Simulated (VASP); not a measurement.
# Ta (Pm-3m) in VASP: a series of runs, part 2 of 2

VASP 6.6.1.

## (4) Electric field gradients, PBE, collinear spin, zero start

File INCAR:

```
SYSTEM = Ta
PREC = Accurate
ENCUT = 400
EDIFF = 1E-8
ISMEAR = -1
SIGMA = 0.03
LREAL = .FALSE.
LASPH = .TRUE.
NELM = 200
ALGO = Normal
ISIF = 2
LWAVE = .FALSE.
LCHARG = .FALSE.
ISPIN = 2
MAGMOM = 0
LORBIT = 11
LMAXMIX = 4
GGA = PE
LEFG = .TRUE.
NBANDS = 16
GGA_COMPAT = .FALSE.
```

File KPOINTS:

```
Automatic mesh
0
Gamma
  13 13 13
  0.5 0.5 0.5
```

File POSCAR:

```
Ta
1.0
    2.7596491006      0.0000000000      0.0000000000
    0.0000000000      2.7596491006      0.0000000000
    0.0000000000      0.0000000000      2.7596491006
Ta
1
Direct
    0.0000000000      0.0000000000      0.0000000000
```

Potentials or basis: VASP PAW PBE potentials, release 64 (Ta_pv).

On the command line:

```bash
> cat potpaw_PBE.64/Ta_pv/POTCAR > POTCAR
> mpirun -np 1 vasp_std > vasp.out
```

OUTCAR:

```text
SYSTEM = Ta
   PREC = Accurate
   ENCUT = 400
   EDIFF = 1E-8
   ISMEAR = -1
   LREAL = .FALSE.
   LASPH = .TRUE.
   NELM = 200
   ISIF = 2
   ISPIN = 2
   LORBIT = 11
   GGA = PE

 ion  position               nearest neighbor table
   1  0.000  0.000  0.000-

  LATTYP: Found a simple cubic cell.
 ALAT       =     2.7596491006

  Lattice vectors:

 A1 = (   2.7596491006,   0.0000000000,   0.0000000000)
 A2 = (   0.0000000000,   2.7596491006,   0.0000000000)
 A3 = (   0.0000000000,   0.0000000000,   2.7596491006)

Analysis of symmetry for initial positions (statically):
=====================================================================
 Subroutine PRICEL returns:
 Original cell was already a primitive cell.

 Routine SETGRP: Setting up the symmetry group for a
 simple cubic supercell.

 Subroutine GETGRP returns: Found 48 space group operations
 (whereof 48 operations were pure point group operations)
 out of a pool of 48 trial point group operations.

The static configuration has the point symmetry O_h .

Analysis of symmetry for dynamics (positions and initial velocities):
=====================================================================
 Subroutine PRICEL returns:
 Original cell was already a primitive cell.

 Routine SETGRP: Setting up the symmetry group for a
 simple cubic supercell.

 Subroutine GETGRP returns: Found 48 space group operations
 (whereof 48 operations were pure point group operations)
 out of a pool of 48 trial point group operations.

The dynamic configuration has the point symmetry O_h .

Analysis of structural, dynamic, and magnetic symmetry:
[... 623 lines left out ...]

 [... further k-points ...]

 spin component 2

 k-point     1 :       0.0385    0.0385    0.0385
  band No.  band energies     occupation
      1     -29.1660      1.00000
      2     -29.1630      1.00000
      3     -29.1630      1.00000
      4      -2.7269      1.00000
      5       1.8926      1.00000
      6       1.8926      1.00000
[... 435 lines left out ...]
      5       2.5743      1.00000
      6       6.8159      0.00000
[... 8 lines left out ...]
     15      25.6619      0.00000
     16      27.1530      0.00000

 [... further k-points ...]
[... 5 lines left out ...]
  --------------------------------------------------------------------------------------
  -------------------------------------------------------------------------------------
  Total       -0.2393481     -0.2393481     -0.2393481      0.0000000     -0.0000000      0.0000000
  in kB      -18.2464716    -18.2464716    -18.2464716      0.0000000     -0.0000000      0.0000000
  external PRESSURE =     -18.2464716 kB  Pullay stress =       0.0000000 kB

 VOLUME and BASIS-vectors are now :
 -----------------------------------------------------------------------------
  energy-cutoff  :      400.00
  volume of cell :       21.02
      direct lattice vectors                 reciprocal lattice vectors
     2.759649101  0.000000000  0.000000000     0.362364911  0.000000000  0.000000000
     0.000000000  2.759649101  0.000000000     0.000000000  0.362364911  0.000000000
     0.000000000  0.000000000  2.759649101     0.000000000  0.000000000  0.362364911

 POSITION                                       TOTAL-FORCE (eV/Angst)
 -----------------------------------------------------------------------------------
      0.00000      0.00000      0.00000         0.000000      0.000000      0.000000
 -----------------------------------------------------------------------------------
    total drift:                               -0.000000      0.000000      0.000000

  FREE ENERGIE OF THE ION-ELECTRON SYSTEM (eV)
  ---------------------------------------------------
  free  energy   TOTEN  =       -10.6918733203 eV

  energy  without entropy=      -10.6865490004  energy(sigma->0) =      -10.68921116

 Electric field gradients (V/A^2)
---------------------------------------------------------------------
 ion       V_xx      V_yy      V_zz      V_xy      V_xz      V_yz
---------------------------------------------------------------------
   1      -0.000     0.000     0.000    -0.000    -0.000    -0.000
---------------------------------------------------------------------

 Electric field gradients after diagonalization (V/A^2)
 (convention: |V_zz| > |V_xx| > |V_yy|)
----------------------------------------------------------------------
 ion       V_xx      V_yy      V_zz     asymmetry (V_yy - V_xx)/ V_zz
----------------------------------------------------------------------
   1       0.000     0.000    -0.000       0.085
----------------------------------------------------------------------

           NMR quadrupolar parameters

 Cq : quadrupolar parameter    Cq=e*Q*V_zz/h
 eta: asymmetry parameters     (V_yy - V_xx)/ V_zz
 Q  : nuclear electric quadrupole moment in mb (millibarn)
----------------------------------------------------------------------
 ion       Cq(MHz)       eta       Q (mb)
----------------------------------------------------------------------
   1      -0.000       0.085       1.000
----------------------------------------------------------------------

 total charge

# of ion       s       p       d       tot
------------------------------------------
    1        0.415   6.099   2.414   8.928

 magnetization (x)

# of ion       s       p       d       tot
------------------------------------------
    1       -0.000   0.000   0.000   0.000
```

OSZICAR:

```text
N       E                     dE             d eps       ncg     rms          rms(c)
DAV:   1     0.613107978379E+02    0.61311E+02   -0.48284E+03  5448   0.522E+02
DAV:   2    -0.100227048495E+02   -0.71334E+02   -0.68875E+02  6664   0.186E+02
DAV:   3    -0.110441755936E+02   -0.10215E+01   -0.10194E+01  5744   0.214E+01
DAV:   4    -0.110464762129E+02   -0.23006E-02   -0.23006E-02  6368   0.107E+00
DAV:   5    -0.110464855774E+02   -0.93645E-05   -0.93642E-05  5824   0.612E-02    0.112E+01
DAV:   6    -0.107643060014E+02    0.28218E+00   -0.17718E-01  6088   0.382E+00    0.545E+00
DAV:   7    -0.106928158212E+02    0.71490E-01   -0.13317E-01  6232   0.313E+00    0.544E-01
DAV:   8    -0.106919494941E+02    0.86633E-03   -0.44793E-03  5504   0.542E-01    0.968E-02
DAV:   9    -0.106918795136E+02    0.69980E-04   -0.11653E-04  5872   0.102E-01    0.277E-02
DAV:  10    -0.106918739695E+02    0.55441E-05   -0.44267E-06  5968   0.160E-02    0.567E-03
DAV:  11    -0.106918734591E+02    0.51036E-06   -0.17289E-07  6128   0.365E-03    0.108E-03
DAV:  12    -0.106918733248E+02    0.13435E-06   -0.13524E-08  5600   0.817E-04    0.382E-04
DAV:  13    -0.106918733203E+02    0.45022E-08   -0.43505E-10  2824   0.171E-04
   1 F= -.10691873E+02 E0= -.10689211E+02  d E =-.532432E-02  mag=    -0.0000
```

stdout:

```text
POSCAR found type information on POSCAR Ta
 POSCAR found :  1 types and       1 ions
 scaLAPACK will be used
 LDA part: xc-table for (Slater+PW92), standard interpolation
 POSCAR, INCAR and KPOINTS ok, starting setup
 FFT: planning ... GRIDC
 FFT: planning ... GRID_SOFT
 FFT: planning ... GRID
 WAVECAR not read
 entering main loop
ion   1
```

Run time: 17 s. Hardware: 1 thread of Intel Xeon Platinum 8375C at 2.90GHz (Ice Lake), shared host; peak memory 0.14 GiB.

Results:

* Free energy: -10.6919 eV
* Pressure: -1.8 GPa
* Net moment: 0.00 μB per cell
* Valence electrons inside the program's atomic spheres: Ta 8.93

Caveat: without QUAD_EFG the Cq values of the log hold for a quadrupole moment of 1 mb, not for the nuclei; spin-orbit coupling is left out, which moves the levels of the heavy elements.

## (5) Overview

| spin | cell | k mesh | gap on the mesh (eV) | pressure (GPa) |
| --- | --- | --- | --- | --- |
| off | a = 2.760 Å, 1 atom | 13 × 13 × 13 | none | -2.7 |
| off | a = 2.778 Å, 1 atom | 13 × 13 × 13 | none | -5.2 |
| collinear, zero start | a = 2.760 Å, 1 atom | 13 × 13 × 13, shifted | none | -1.8 |

Alike in all rows: task electric field gradients; level PBE; potentials or basis VASP PAW PBE potentials, release 64 (Ta_pv); cutoff (eV) 400; smearing fermi-dirac 0.03 eV.

Caveats: spin-orbit coupling is left out, which moves the levels of the heavy elements.

Absolute energies hang on the potentials; compare differences alone.
